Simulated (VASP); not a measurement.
# Fe (Im-3m) in VASP: single point with PBEsol

Aim: the single point of Fe with PBEsol.

Everything below comes from runs of VASP 6.6.1. Logs are shortened: lines on timing, memory, paths and dates and some standing lists are left out, and cuts for length are marked.

### 1 The cell of the first run

Symmetry: Im-3m, No. 229, cubic system. The conventional cell has a = 2.878 Å, b = 2.878 Å, c = 2.878 Å, α = 90.00°, β = 90.00°, γ = 90.00°. Within 3.3 Å of Fe (site symmetry m-3m) lie 14 Fe at 2.49 to 2.88 Å.

### 2 Single point, PBEsol, collinear spin, ferromagnetic start

The input, INCAR:

```
  PREC = Accurate
  ENCUT = 600
  EDIFF = 1E-6
  ISMEAR = 0
  SIGMA = 0.1
  LREAL = False
  LASPH = True
  NELM = 200
  ALGO = Normal
  ISIF = 2
  LWAVE = False
  LCHARG = True
  ISPIN = 2
  MAGMOM = 4
  LORBIT = 11
  LMAXMIX = 4
  GGA = PS
  LELF = True
  LVHAR = True
  NBANDS = 14
  GGA_COMPAT = False
```

The input, KPOINTS:

```
Automatic mesh
0
Gamma
  8 8 8
```

The input, POSCAR:

```
Fe
1.0
   -1.4390000000      1.4390000000      1.4390000000
    1.4390000000     -1.4390000000      1.4390000000
    1.4390000000      1.4390000000     -1.4390000000
Fe
1
Direct
    0.0000000000      0.0000000000      0.0000000000
```

Potentials or basis: VASP PAW PBE potentials, release 64 (Fe).

Started as:

```bash
$ cat potpaw_PBE.64/Fe/POTCAR > POTCAR
$ mpirun -np 1 vasp_std > vasp.out
```

OUTCAR:

```text
PREC = Accurate
   ENCUT = 600
   EDIFF = 1E-6
   ISMEAR = 0
   LREAL = False
   LASPH = True
   NELM = 200
   ISIF = 2
   ISPIN = 2
   LORBIT = 11
   GGA = PS

 ion  position               nearest neighbor table
   1  0.000  0.000  0.000-

  LATTYP: Found a body centered cubic cell.
 ALAT       =     2.8780000000

  Lattice vectors:

 A1 = (  -1.4390000000,   1.4390000000,   1.4390000000)
 A2 = (   1.4390000000,  -1.4390000000,   1.4390000000)
 A3 = (   1.4390000000,   1.4390000000,  -1.4390000000)

Analysis of symmetry for initial positions (statically):
=====================================================================
 Subroutine PRICEL returns:
 Original cell was already a primitive cell.

 Routine SETGRP: Setting up the symmetry group for a
 body centered cubic supercell.

 Subroutine GETGRP returns: Found 48 space group operations
 (whereof 48 operations were pure point group operations)
 out of a pool of 48 trial point group operations.

The static configuration has the point symmetry O_h .

Analysis of symmetry for dynamics (positions and initial velocities):
=====================================================================
 Subroutine PRICEL returns:
 Original cell was already a primitive cell.

 Routine SETGRP: Setting up the symmetry group for a
 body centered cubic supercell.

 Subroutine GETGRP returns: Found 48 space group operations
 (whereof 48 operations were pure point group operations)
 out of a pool of 48 trial point group operations.

The dynamic configuration has the point symmetry O_h .

Analysis of structural, dynamic, and magnetic symmetry:
=====================================================================
 Subroutine PRICEL returns:
 Original cell was already a primitive cell.

 Routine SETGRP: Setting up the symmetry group for a
 body centered cubic supercell.

 Subroutine GETGRP returns: Found 48 space group operations
 (whereof 48 operations were pure point group operations)
 out of a pool of 48 trial point group operations.

The overall configuration has the point symmetry O_h .

 Subroutine INISYM returns: Found 48 space group operations
 (whereof 48 operations are pure point group operations),
 and found     1 'primitive' translations

----------------------------------------------------------------------------------------

                                     Primitive cell

  volume of cell :      11.9191

  direct lattice vectors                    reciprocal lattice vectors
    -1.439000000  1.439000000  1.439000000     0.000000000  0.347463516  0.347463516
     1.439000000 -1.439000000  1.439000000     0.347463516  0.000000000  0.347463516
     1.439000000  1.439000000 -1.439000000     0.347463516  0.347463516  0.000000000

  length of vectors
     2.492421112  2.492421112  2.492421112     0.491387617  0.491387617  0.491387617

  position of ions in fractional coordinates (direct lattice)
     0.000000000  0.000000000  0.000000000

  ion indices of the primitive-cell ions
   primitive index   ion index
                 1           1

----------------------------------------------------------------------------------------

 KPOINTS: Automatic mesh

Automatic generation of k-mesh.
 Grid dimensions read from file:
 generate k-points for:    8    8    8

 Generating k-lattice:

  Cartesian coordinates                     Fractional coordinates (reciprocal lattice)
     0.000000000  0.043432940  0.043432940     0.125000000  0.000000000  0.000000000
     0.043432940  0.000000000  0.043432940     0.000000000  0.125000000  0.000000000
     0.043432940  0.043432940  0.000000000     0.000000000  0.000000000  0.125000000

  Length of vectors
     0.061423452  0.061423452  0.061423452

  Shift w.r.t. Gamma in fractional coordinates (k-lattice)
     0.000000000  0.000000000  0.000000000

 Subroutine IBZKPT returns following result:
 ===========================================

 Found     29 irreducible k-points:

 Following reciprocal coordinates:
            Coordinates               Weight
  0.000000  0.000000  0.000000      1.000000
  0.125000  0.000000  0.000000     12.000000
  0.250000  0.000000  0.000000     12.000000
  0.375000  0.000000  0.000000     12.000000
  0.500000  0.000000  0.000000      6.000000
  0.125000  0.125000  0.000000     24.000000
[... 16 lines left out ...]
 -0.250000  0.250000  0.250000      6.000000
 -0.375000  0.375000  0.250000     24.000000
 [... further k-points ...]
   k-points           NKPTS =     29   k-points in BZ     NKDIM =     29   number of bands    NBANDS=     14
   number of dos      NEDOS =    301   number of ions     NIONS =      1
   total plane-waves  NPLWV =   8000
   dimension x,y,z NGX =    20 NGY =   20 NGZ =   20
   dimension x,y,z NGXF=    40 NGYF=   40 NGZF=   40
   ions per type =               1
   NGX,Y,Z   is equivalent  to a cutoff of  13.34, 13.34, 13.34 a.u.
   NGXF,Y,Z  is equivalent  to a cutoff of  26.68, 26.68, 26.68 a.u.
 SYSTEM =  unknown system
   PREC   = accura    normal or accurate (medium, high low for compatibility)
   ISTART =      0    job   : 0-new  1-cont  2-samecut
   ICHARG =      2    charge: 1-file 2-atom 10-const
   ISPIN  =      2    spin polarized calculation?
   LNONCOLLINEAR =      F non collinear calculations
   LSORBIT =      F    spin-orbit coupling
   LASPH  =      T    aspherical Exc in radial PAW
   ENCUT  =  600.0 eV  44.10 Ry    6.64 a.u.   4.98  4.98  4.98*2*pi/ulx,y,z
   NELM   =    200;   NELMIN=  2; NELMDL= -5     # of ELM steps
   EDIFF  = 0.1E-05   stopping-criterion for ELM
   LREAL  =      F    real-space projection
   EDIFFG = 0.1E-04   stopping-criterion for IOM
   NSW    =      0    number of steps for IOM
   IBRION =     -1    ionic relax: 0-MD 1-quasi-New 2-CG
   NFREE  =      0    steps in history (QN), initial steepest desc. (CG)
   ISIF   =      2    stress and relaxation
   ISYM   =      2    0-nonsym 1-usesym 2-fastsym
   POTIM  = 0.5000    time-step for ionic-motion
   TEBEG  =    0.0;   TEEND  =   0.0 temperature during run
   PSTRESS=    0.0 pullay stress
   NELECT =       8.0000    total number of electrons
   NUPDOWN=      -1.0000    fix difference up-down
   EMIN   =  10.00;   EMAX   =-10.00  energy-range for DOS
   EFERMI =   0.00;   METHOD = LEGACY
   ISMEAR =     0;   SIGMA  =   0.10  broadening in eV -4-tet -1-fermi 0-gaus
   EFERMI_NEDOS =   21; number of points for ismear=-14 and -15
   IALGO  =     38    algorithm
   IMIX   =      4    mixing-type and parameters
     AMIX     =   0.40;   BMIX     =  1.00
     AMIX_MAG =   1.60;   BMIX_MAG =  1.00
  volume/ion in A,a.u.               =      11.92        80.43
  Fermi-wavevector in a.u.,A,eV,Ry     =   1.433367  2.708671 27.953723  2.054541
  Thomas-Fermi vector in A             =   2.552893
   LORBIT       =     11    0 simple, 1 ext, 2 COOP (PROOUT), +10 PAW based schemes
   GGA     = PS    functional components
   LHFCALC =     F    Hartree Fock is set to
   AEXX    =    0.0000 exact exchange contribution
   IVDW    =     0    specifies the selected vdW correction
   LEPSILON=     F    determine dielectric tensor
   LRPA    =     F    only Hartree local field effects (RPA)
 spin polarized calculation
 Gauss-broadening in eV      SIGMA  =   0.10
  energy-cutoff  :      600.00
  volume of cell :       11.92
 maximum number of plane-waves:       420
   NGX =  9   NGY =  9   NGZ =  9

 number of electron       7.9999996 magnetization       2.3555115

 Free energy of the ion-electron system (eV)
  ---------------------------------------------------
  ext. energy  EPLUGINS =         0.00000000
  ---------------------------------------------------
  free energy    TOTEN  =        -8.85117668 eV

  energy without entropy =       -8.84734372  energy(sigma->0) =       -8.84926020

 E-fermi :   5.1465     XC(G=0): -13.0029

 val. band max:        5.1273269593   @ k =   0.1250   0.1250   0.1250
 cond. band min:       5.1653919190   @ k =   0.5000   0.5000   0.5000
 fundamental gap:      0.0380649596
 Fermi energy:         5.1465486876

 spin component 1

 k-point     1 :       0.0000    0.0000    0.0000
  band No.  band energies     occupation
      1      -3.0465      1.00000
      2       2.9057      1.00000
      3       2.9057      1.00000
      4       2.9057      1.00000
      5       4.1213      1.00000
      6       4.1213      1.00000
      7      29.6580      0.00000
      8      29.6580      0.00000
      9      29.6580      0.00000
     10      34.4673      0.00000
     11      34.4673      0.00000
     12      36.4380      0.00000
     13      36.4380      0.00000
     14      36.4459      0.00000
[... 375 lines left out ...]
 k-point    24 :      -0.3750    0.3750    0.2500
  band No.  band energies     occupation
      1       1.2309      1.00000
      2       1.7392      1.00000
      3       3.3396      1.00000
      4       3.7464      1.00000
      5       4.8177      1.00000
      6       7.3155      0.00000
      7      16.4588      0.00000
      8      19.3032      0.00000
      9      22.0677      0.00000
     10      25.3934      0.00000
     11      34.6893      0.00000
     12      36.7117      0.00000
     13      39.5142      0.00000
     14      44.2497      0.00000

 [... further k-points ...]

 spin component 2

 k-point     1 :       0.0000    0.0000    0.0000
  band No.  band energies     occupation
      1      -2.8023      1.00000
      2       5.0465      0.92147
      3       5.0465      0.92136
      4       5.0465      0.92136
      5       6.8588      0.00000
      6       6.8589      0.00000
      7      29.5188      0.00000
      8      29.5188      0.00000
      9      29.5188      0.00000
     10      34.7088      0.00000
     11      34.7088      0.00000
     12      37.2324      0.00000
     13      37.2324      0.00000
     14      37.2324      0.00000
[... 375 lines left out ...]
 k-point    24 :      -0.3750    0.3750    0.2500
  band No.  band energies     occupation
      1       2.5238      1.00000
      2       3.7219      1.00000
      3       5.4178      0.00006
      4       5.9211      0.00000
      5       7.1902      0.00000
      6       8.9328      0.00000
      7      17.3598      0.00000
      8      20.0015      0.00000
      9      22.7717      0.00000
     10      25.9432      0.00000
     11      35.4442      0.00000
     12      37.2454      0.00000
     13      40.0347      0.00000
     14      44.7275      0.00000

 [... further k-points ...]

------------------------ aborting loop because EDIFF is reached ----------------------------------------

  FORCE on cell =-STRESS in cart. coord.  units (eV):
  Direction    XX          YY          ZZ          XY          YZ          ZX
  --------------------------------------------------------------------------------------
  -------------------------------------------------------------------------------------
  Total       -1.0966751     -1.0966751     -1.0966751      0.0000000      0.0000000     -0.0000000
  in kB     -147.4165316   -147.4165316   -147.4165316      0.0000000      0.0000000     -0.0000000
  external PRESSURE =    -147.4165316 kB  Pullay stress =       0.0000000 kB

 VOLUME and BASIS-vectors are now :
 -----------------------------------------------------------------------------
  energy-cutoff  :      600.00
  volume of cell :       11.92
      direct lattice vectors                 reciprocal lattice vectors
    -1.439000000  1.439000000  1.439000000     0.000000000  0.347463516  0.347463516
     1.439000000 -1.439000000  1.439000000     0.347463516  0.000000000  0.347463516
     1.439000000  1.439000000 -1.439000000     0.347463516  0.347463516  0.000000000

 POSITION                                       TOTAL-FORCE (eV/Angst)
 -----------------------------------------------------------------------------------
      0.00000      0.00000      0.00000        -0.000000      0.000000      0.000000
 -----------------------------------------------------------------------------------
    total drift:                                0.000000     -0.000000      0.000000

  FREE ENERGIE OF THE ION-ELECTRON SYSTEM (eV)
  ---------------------------------------------------
  free  energy   TOTEN  =        -8.8511766772 eV

  energy  without entropy=       -8.8473437184  energy(sigma->0) =       -8.84926020

 total charge

# of ion       s       p       d       tot
------------------------------------------
    1        0.469   0.505   6.203   7.176

 magnetization (x)

# of ion       s       p       d       tot
------------------------------------------
    1       -0.015  -0.057   2.429   2.357
```

Wall time 15 s (1 thread of Intel Xeon 8481C, shared host); peak memory 0.14 GiB.

Results:

```
Free energy                                           : -8.8512 eV
Pressure                                              : -14.7 GPa
Net moment                                            : 2.36 μB per cell
Site moments                                          : Fe +2.36 μB
Valence electrons inside the program's atomic spheres : Fe 7.18
```

Caveat: the k points lie up to 0.39 Å⁻¹ apart; the PAW data sets were made with another functional, which shifts forces and pressure a little.
